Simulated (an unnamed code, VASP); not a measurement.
## One calculation of NaLiAlCl4, two programs

```
Na Li Al Cl
1.0
     0.00000    4.37234    4.37234
     4.37234    0.00000    4.37234
     4.37234    4.37234    0.00000
Na Li Al Cl
1 1 1 4
Direct
  0.00000 0.00000 0.00000
  0.25000 0.25000 0.25000
  0.50000 0.50000 0.50000
  0.37576 0.87272 0.37576
  0.37576 0.37576 0.37576
  0.87272 0.37576 0.37576
  0.37576 0.37576 0.87272
```

Alike in both runs: task relaxation of cell and atoms; functional PBE; k mesh 4 × 4 × 4; occupations gaussian, width 0.1 eV; no spin polarisation.

|  | VASP | unnamed code |
| --- | --- | --- |
| version | VASP 6.6.1 | unnamed code |
| potentials or method | VASP PAW PBE potentials, release 64 (Na_sv, Li_sv, Al, Cl), cutoff 970 eV | scalar-relativistic, plane waves, PAW |
| valence electrons in the cell | 43 | 43 |

```csv
,VASP,unnamed code,unnamed code less VASP
"gap on the k mesh at the Fermi level, each at its own relaxed structure (eV)",none,none,-
relaxed volume (Å³/atom),40.90,41.84,+0.943
relaxed length of the cell vector where the two differ most in proportion (Å),7.398,7.454,+0.0564
```

A gap of «none» marks a metal or a gap that the smearing closes.

Noted on VASP's run: the volume moved by over 15 %.

Run times:

- unnamed code: 46 s of wall time on 1 thread of an Arm Neoverse V2, started by `dft run input.yaml --threads 1 --pin off --max-ram 2048MiB --backend cpu --events-out ev --progress --plain --runs-dir out`.

Each time is that of a single run on a host shared with other jobs, which can slow it. The unnamed code's time covers its whole relaxation, of 9 steps. The unnamed code was a development build. These times show the scale of the cost.
